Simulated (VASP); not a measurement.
A run of VASP 6.6.1 is set up as follows.

The input INCAR:

```
ALGO = Normal
EDIFF = 1E-6
ENCUT = 750
GGA = CA
GGA_COMPAT = F
ISIF = 2
ISMEAR = -1
LASPH = T
LCHARG = F
LREAL = F
LWAVE = F
NBANDS = 14
NELM = 120
PREC = Accurate
SIGMA = 0.1
```

File KPOINTS:

```
k-points
0
Gamma
  12 12 8
```

Contents of POSCAR:

```
Li
1.0
    2.3835510493      0.0000000000      0.0000000000
   -1.1917755247      2.0642157599      0.0000000000
    0.0000000000      0.0000000000      6.4523126345
Li
4
Direct
    0.0000000000      0.0000000000      0.0000000000
    0.0000000000      0.0000000000      0.5000000000
    0.3333333333      0.6666666667      0.2500000000
    0.6666666667      0.3333333333      0.7500000000
```

Potentials or basis: VASP PAW LDA potentials, release 64 (Li_sv).

Command:

```sh
$ cat potpaw_LDA.64/Li_sv/POTCAR > POTCAR
$ mpirun -np 1 vasp_std > vasp.out
```

Task: Predict the band gap on the k mesh.

Result: Zero (bands 6 and 7 overlap by 3.46 eV).

Task: What does it give for the pressure?

Result: 54.4 GPa.

Stress tensor (GPa, compression positive):
```
54.35  0.00  0.00
 0.00 54.35  0.00
 0.00  0.00 54.43
```

Caveat: the cell stands under pressure.

Run time: the LDA single point behind this (4 atoms in its input) took 32 s on one MPI rank of Intel Xeon 8481C. The host was shared with other jobs, which can slow a run.
